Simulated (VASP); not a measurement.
# Mg2GeN3 in VASP: single point with PBE

Aim: the single point of Mg2GeN3 with PBE.

Everything below comes from runs of VASP 6.6.1. Logs are shortened: lines on timing, memory, paths and dates and some standing lists are left out, and cuts for length are marked.

### Step 1. The cell of the first run

The typed cell holds 6 atoms: a = 4.210 Å, b = 4.210 Å, c = 4.155 Å, α = 90.00°, β = 90.00°, γ = 90.00°.

The cell was generated, and may not be a known phase.

### Step 2. Single point, PBE

File INCAR:

```
PREC = Accurate
ENCUT = 600
EDIFF = 1E-6
ISMEAR = 0
SIGMA = 0.2
LREAL = False
LASPH = True
NELM = 120
ALGO = Normal
ISIF = 2
LWAVE = False
LCHARG = True
GGA = PE
LELF = True
LVHAR = True
NBANDS = 26
GGA_COMPAT = False
```

File KPOINTS:

```
Automatic mesh
0
Gamma
  4 4 4
```

File POSCAR:

```
Mg2GeN3
1.0
    4.2102177879      0.0000000000      0.0000000000
    0.0000000000      4.2102177879      0.0000000000
    0.0000000000      0.0000000000      4.1548242043
Mg Ge N
2 1 3
Direct
    0.0000000000      0.5000000000      0.6968285113
    0.5000000000      0.0000000000      0.6968285113
    0.5000000000      0.5000000000      0.1968452413
    0.5000000000      0.5000000000      0.6968832595
    0.0000000000      0.5000000000      0.1968807984
    0.5000000000      0.0000000000      0.1968807984
```

Potentials or basis: VASP PAW PBE potentials, release 64 (Mg, Ge_d, N).

Launch:

```
cat potpaw_PBE.64/Mg/POTCAR potpaw_PBE.64/Ge_d/POTCAR potpaw_PBE.64/N/POTCAR > POTCAR
mpirun -np 1 vasp_std > vasp.out
```

OUTCAR:

```text
PREC = Accurate
   ENCUT = 600
   EDIFF = 1E-6
   ISMEAR = 0
   LREAL = False
   LASPH = True
   NELM = 120
   ISIF = 2
   GGA = PE

 ion  position               nearest neighbor table
   1  0.000  0.500  0.697-   5 2.08   5 2.08   4 2.11   4 2.11   3 2.96   3 2.96   3 2.96   3 2.96
                             2 2.98   2 2.98   2 2.98   2 2.98
   2  0.500  0.000  0.697-   6 2.08   6 2.08   4 2.11   4 2.11   3 2.96   3 2.96   3 2.96   3 2.96
                             1 2.98   1 2.98   1 2.98   1 2.98
   3  0.500  0.500  0.197-   4 2.08   4 2.08   5 2.11   6 2.11   6 2.11   5 2.11   2 2.96   2 2.96
                             1 2.96   1 2.96   2 2.96   1 2.96   2 2.96   1 2.96
   4  0.500  0.500  0.697-   3 2.08   3 2.08   1 2.11   2 2.11   2 2.11   1 2.11
   5  0.000  0.500  0.197-   1 2.08   1 2.08   3 2.11   3 2.11
   6  0.500  0.000  0.197-   2 2.08   2 2.08   3 2.11   3 2.11

  LATTYP: Found a simple tetragonal cell.
 ALAT       =     4.2102177879
 C/A-ratio  =     0.9868430598

  Lattice vectors:

 A1 = (   4.2102177879,   0.0000000000,   0.0000000000)
 A2 = (   0.0000000000,   4.2102177879,   0.0000000000)
 A3 = (   0.0000000000,   0.0000000000,   4.1548242043)

Analysis of symmetry for initial positions (statically):
=====================================================================
 Subroutine PRICEL returns:
 Original cell was already a primitive cell.

 Routine SETGRP: Setting up the symmetry group for a
 simple tetragonal supercell.

 Subroutine GETGRP returns: Found  8 space group operations
 (whereof  8 operations were pure point group operations)
 out of a pool of 16 trial point group operations.

The static configuration has the point symmetry C_4v.

Analysis of symmetry for dynamics (positions and initial velocities):
=====================================================================
 Subroutine PRICEL returns:
 Original cell was already a primitive cell.

 Routine SETGRP: Setting up the symmetry group for a
 simple tetragonal supercell.

 Subroutine GETGRP returns: Found  8 space group operations
 (whereof  8 operations were pure point group operations)
 out of a pool of 16 trial point group operations.

The dynamic configuration has the point symmetry C_4v.

 Subroutine INISYM returns: Found  8 space group operations
 (whereof  8 operations are pure point group operations),
 and found     1 'primitive' translations

----------------------------------------------------------------------------------------

                                     Primitive cell

  volume of cell :      73.6481

  direct lattice vectors                    reciprocal lattice vectors
     4.210217788  0.000000000  0.000000000     0.237517404  0.000000000  0.000000000
     0.000000000  4.210217788  0.000000000     0.000000000  0.237517404  0.000000000
     0.000000000  0.000000000  4.154824204     0.000000000  0.000000000  0.240684070

  length of vectors
     4.210217788  4.210217788  4.154824204     0.237517404  0.237517404  0.240684070

  position of ions in fractional coordinates (direct lattice)
     0.000000000  0.500000000  0.696828511
     0.500000000  0.000000000  0.696828511
     0.500000000  0.500000000  0.196845241
     0.500000000  0.500000000  0.696883259
     0.000000000  0.500000000  0.196880798
     0.500000000  0.000000000  0.196880798

  ion indices of the primitive-cell ions
   primitive index   ion index
                 1           1
                 2           2
                 3           3
                 4           4
                 5           5
                 6           6

----------------------------------------------------------------------------------------

 KPOINTS: Automatic mesh

Automatic generation of k-mesh.
 Grid dimensions read from file:
 generate k-points for:    4    4    4

 Generating k-lattice:

  Cartesian coordinates                     Fractional coordinates (reciprocal lattice)
     0.059379351  0.000000000  0.000000000     0.250000000  0.000000000  0.000000000
     0.000000000  0.059379351  0.000000000     0.000000000  0.250000000  0.000000000
     0.000000000  0.000000000  0.060171018     0.000000000  0.000000000  0.250000000

  Length of vectors
     0.059379351  0.059379351  0.060171018

  Shift w.r.t. Gamma in fractional coordinates (k-lattice)
     0.000000000  0.000000000  0.000000000

 Subroutine IBZKPT returns following result:
 ===========================================

 Found     18 irreducible k-points:

 Following reciprocal coordinates:
            Coordinates               Weight
  0.000000  0.000000  0.000000      1.000000
  0.250000  0.000000  0.000000      4.000000
  0.500000  0.000000  0.000000      2.000000
  0.250000  0.250000  0.000000      4.000000
  0.500000  0.250000  0.000000      4.000000
  0.500000  0.500000  0.000000      1.000000
[... 10 lines left out ...]
  0.500000  0.250000  0.500000      4.000000
  0.500000  0.500000  0.500000      1.000000
   k-points           NKPTS =     18   k-points in BZ     NKDIM =     18   number of bands    NBANDS=     26
   number of dos      NEDOS =    301   number of ions     NIONS =      6
   total plane-waves  NPLWV =  46656
   dimension x,y,z NGX =    36 NGY =   36 NGZ =   36
   dimension x,y,z NGXF=    72 NGYF=   72 NGZF=   72
   ions per type =               2   1   3
   NGX,Y,Z   is equivalent  to a cutoff of  14.22, 14.22, 14.40 a.u.
   NGXF,Y,Z  is equivalent  to a cutoff of  28.43, 28.43, 28.81 a.u.
 SYSTEM =  unknown system
   PREC   = accura    normal or accurate (medium, high low for compatibility)
   ISTART =      0    job   : 0-new  1-cont  2-samecut
   ICHARG =      2    charge: 1-file 2-atom 10-const
   ISPIN  =      1    spin polarized calculation?
   LNONCOLLINEAR =      F non collinear calculations
   LSORBIT =      F    spin-orbit coupling
   LASPH  =      T    aspherical Exc in radial PAW
   ENCUT  =  600.0 eV  44.10 Ry    6.64 a.u.   8.41  8.41  8.30*2*pi/ulx,y,z
   NELM   =    120;   NELMIN=  2; NELMDL= -5     # of ELM steps
   EDIFF  = 0.1E-05   stopping-criterion for ELM
   LREAL  =      F    real-space projection
   EDIFFG = 0.1E-04   stopping-criterion for IOM
   NSW    =      0    number of steps for IOM
   IBRION =     -1    ionic relax: 0-MD 1-quasi-New 2-CG
   NFREE  =      0    steps in history (QN), initial steepest desc. (CG)
   ISIF   =      2    stress and relaxation
   ISYM   =      2    0-nonsym 1-usesym 2-fastsym
   POTIM  = 0.5000    time-step for ionic-motion
   TEBEG  =    0.0;   TEEND  =   0.0 temperature during run
   PSTRESS=    0.0 pullay stress
   NELECT =      33.0000    total number of electrons
   NUPDOWN=      -1.0000    fix difference up-down
   EMIN   =  10.00;   EMAX   =-10.00  energy-range for DOS
   EFERMI =   0.00;   METHOD = LEGACY
   ISMEAR =     0;   SIGMA  =   0.20  broadening in eV -4-tet -1-fermi 0-gaus
   EFERMI_NEDOS =   21; number of points for ismear=-14 and -15
   IALGO  =     38    algorithm
   IMIX   =      4    mixing-type and parameters
     AMIX     =   0.40;   BMIX     =  1.00
     AMIX_MAG =   1.60;   BMIX_MAG =  1.00
  volume/ion in A,a.u.               =      12.27        82.83
  Fermi-wavevector in a.u.,A,eV,Ry     =   1.252734  2.367324 21.352203  1.569343
  Thomas-Fermi vector in A             =   2.386620
   LORBIT       =      0    0 simple, 1 ext, 2 COOP (PROOUT), +10 PAW based schemes
   GGA     = PE    functional components
   LHFCALC =     F    Hartree Fock is set to
   AEXX    =    0.0000 exact exchange contribution
   IVDW    =     0    specifies the selected vdW correction
   LEPSILON=     F    determine dielectric tensor
   LRPA    =     F    only Hartree local field effects (RPA)
 non-spin polarized calculation
 Gauss-broadening in eV      SIGMA  =   0.20
  energy-cutoff  :      600.00
  volume of cell :       73.65
 maximum number of plane-waves:      2485
 NGX is ok and might be reduce to    36

 number of electron      33.0000004 magnetization

 Free energy of the ion-electron system (eV)
  ---------------------------------------------------
  ext. energy  EPLUGINS =         0.00000000
  ---------------------------------------------------
  free energy    TOTEN  =       -31.21248305 eV

  energy without entropy =      -31.18123573  energy(sigma->0) =      -31.19685939

 E-fermi :   4.3126     XC(G=0): -10.3628

 val. band max:        4.1306687807   @ k =   0.0000   0.0000   0.5000
 cond. band min:       4.4083273862   @ k =   0.0000   0.0000   0.2500
 fundamental gap:      0.2776586055
 Fermi energy:         4.3125628434

 k-point     1 :       0.0000    0.0000    0.0000
  band No.  band energies     occupation
      1     -20.4312      2.00000
      2     -20.4057      2.00000
      3     -20.3536      2.00000
      4     -20.3536      2.00000
      5     -20.3293      2.00000
      6     -11.6464      2.00000
[... 18 lines left out ...]
     25      13.3794      0.00000
     26      14.3530      0.00000

 k-point     2 :       0.2500    0.0000    0.0000
  band No.  band energies     occupation
      1     -20.4297      2.00000
      2     -20.3996      2.00000
      3     -20.3545      2.00000
      4     -20.3535      2.00000
      5     -20.3302      2.00000
      6     -11.3718      2.00000
[... 18 lines left out ...]
     25      14.6326      0.00000
     26      14.9978      0.00000

 k-point     3 :       0.5000    0.0000    0.0000
  band No.  band energies     occupation
      1     -20.4286      2.00000
      2     -20.3931      2.00000
      3     -20.3555      2.00000
      4     -20.3535      2.00000
      5     -20.3311      2.00000
      6     -10.9664      2.00000
[... 398 lines left out ...]
 k-point    17 :       0.5000    0.2500    0.5000
  band No.  band energies     occupation
      1     -20.4060      2.00000
      2     -20.3874      2.00000
      3     -20.3587      2.00000
      4     -20.3573      2.00000
      5     -20.3320      2.00000
      6      -9.6354      2.00000
[... 18 lines left out ...]
     25      13.4393      0.00000
     26      15.7588      0.00000

 k-point    18 :       0.5000    0.5000    0.5000
  band No.  band energies     occupation
      1     -20.4036      2.00000
      2     -20.3822      2.00000
      3     -20.3586      2.00000
      4     -20.3586      2.00000
      5     -20.3330      2.00000
      6      -9.5563      2.00000
[... 18 lines left out ...]
     25      14.2202      0.00000
     26      14.9658      0.00000

------------------------ aborting loop because EDIFF is reached ----------------------------------------

  FORCE on cell =-STRESS in cart. coord.  units (eV):
  Direction    XX          YY          ZZ          XY          YZ          ZX
  --------------------------------------------------------------------------------------
  -------------------------------------------------------------------------------------
  Total       -0.2301988     -0.2301988     -0.2310390      0.0000000      0.0000000      0.0000000
  in kB       -5.0078574     -5.0078574     -5.0261340      0.0000000      0.0000000      0.0000000
  external PRESSURE =      -5.0139496 kB  Pullay stress =       0.0000000 kB

 VOLUME and BASIS-vectors are now :
 -----------------------------------------------------------------------------
  energy-cutoff  :      600.00
  volume of cell :       73.65
      direct lattice vectors                 reciprocal lattice vectors
     4.210217788  0.000000000  0.000000000     0.237517404  0.000000000  0.000000000
     0.000000000  4.210217788  0.000000000     0.000000000  0.237517404  0.000000000
     0.000000000  0.000000000  4.154824204     0.000000000  0.000000000  0.240684070

 POSITION                                       TOTAL-FORCE (eV/Angst)
 -----------------------------------------------------------------------------------
      0.00000      2.10511      2.89520        -0.000000     -0.000000      0.002819
      2.10511      0.00000      2.89520        -0.000000     -0.000000      0.002819
      2.10511      2.10511      0.81786         0.000000      0.000000     -0.001342
      2.10511      2.10511      2.89543        -0.000000     -0.000000     -0.000164
      0.00000      2.10511      0.81801        -0.000000     -0.000000     -0.002066
      2.10511      0.00000      0.81801        -0.000000     -0.000000     -0.002066
 -----------------------------------------------------------------------------------
    total drift:                                0.000000      0.000000     -0.001808

  FREE ENERGIE OF THE ION-ELECTRON SYSTEM (eV)
  ---------------------------------------------------
  free  energy   TOTEN  =       -31.2124830543 eV

  energy  without entropy=      -31.1812357324  energy(sigma->0) =      -31.19685939
```

It took 36 s on 1 thread of Intel Xeon (Emerald Rapids), shared host; peak memory 0.23 GiB.

Results:

```yaml
Free_energy: -31.2125 eV
Pressure: -0.5 GPa
Band_gap_on_the_k_mesh: zero (an odd number of electrons rules out a gap without spin polarisation)
```

Forces in eV/Å, atoms in the order of the input:
```
Mg   0.000  0.000  0.003
Mg   0.000  0.000  0.003
Ge   0.000  0.000 -0.001
N    0.000  0.000  0.000
N    0.000  0.000 -0.002
N    0.000  0.000 -0.002
```

Levels at points of the mesh, in eV from the Fermi level:
```csv
k point,band 13,band 14,band 15,band 16,band 17,band 18,band 19,band 20
"(0.00, 0.00, 0.00)",-1.36,-1.35,-1.35,-0.91,-0.26,-0.26,0.63,8.02
"(0.50, 0.00, 0.00)",-2.25,-1.26,-1.22,-1.14,-1.05,2.91,3.01,5.04
"(0.50, 0.50, 0.00)",-3.19,-2.13,-2.13,-0.68,0.85,2.81,5.29,6.57
"(0.00, 0.00, 0.50)",-2.82,-2.82,-2.01,-0.18,-0.18,2.50,3.22,6.78
"(0.50, 0.00, 0.50)",-2.69,-1.45,-1.01,-0.68,-0.44,2.76,5.39,5.39
"(0.50, 0.50, 0.50)",-0.67,-0.66,-0.43,-0.43,0.53,0.85,5.13,5.13
```

Caveat: the k points lie up to 0.38 Å⁻¹ apart, too coarse for converged energies and pressures of a metal; an odd number of electrons without spin polarisation forces a metal; a magnetic or distorted state may lie lower.

The gap in the log of VASP goes by the Fermi energy; the results here count the filled bands.